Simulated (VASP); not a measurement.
Input of a VASP 6.6.1 run:

The input INCAR:

```
PREC = Accurate ; ENCUT = 1000
EDIFF = 1E-8 ; ISMEAR = -1
SIGMA = 0.01 ; LREAL = F
LASPH = T ; NELM = 120
ALGO = Normal ; ISIF = 2
LWAVE = F ; LCHARG = F
GGA = PE ; LEFG = T
NBANDS = 55 ; GGA_COMPAT = F
```

File KPOINTS:

```
Automatic mesh
0
Gamma
  7 7 7
```

The input POSCAR:

```
Ga2O3
1.0
    2.4986991939      1.4426246522      4.4835497685
   -2.4986991939      1.4426246522      4.4835497685
    0.0000000000     -2.8852493044      4.4835497685
Ga O
4 6
Direct
    0.8555855800      0.8555855800      0.8555855800
    0.6444144200      0.6444144200      0.6444144200
    0.1444144200      0.1444144200      0.1444144200
    0.3555855800      0.3555855800      0.3555855800
    0.7500000000      0.4468328200      0.0531671800
    0.4468328200      0.0531671800      0.7500000000
    0.0531671800      0.7500000000      0.4468328200
    0.2500000000      0.5531671800      0.9468328200
    0.9468328200      0.2500000000      0.5531671800
    0.5531671800      0.9468328200      0.2500000000
```

Potentials or basis: VASP PAW PBE potentials, release 64 (Ga_d, O_h).

Run with:

```bash
$ cat potpaw_PBE.64/Ga_d/POTCAR potpaw_PBE.64/O_h/POTCAR > POTCAR
$ mpirun -np 1 vasp_std > vasp.out
```

(1) Predict the pressure.

(2) Predict the largest force.

## Answers

(1) 9.1 GPa.

(2) 0.072 eV/Å.

Caveat: the cell stands under pressure; without QUAD_EFG the Cq values of the log hold for a quadrupole moment of 1 mb, not for the nuclei.

The VASP run behind this (10 atoms in its input) took 12 min (wall time) on one MPI rank of Intel Xeon Platinum 8488C (Sapphire Rapids). The host was shared with other jobs, which can slow a run.
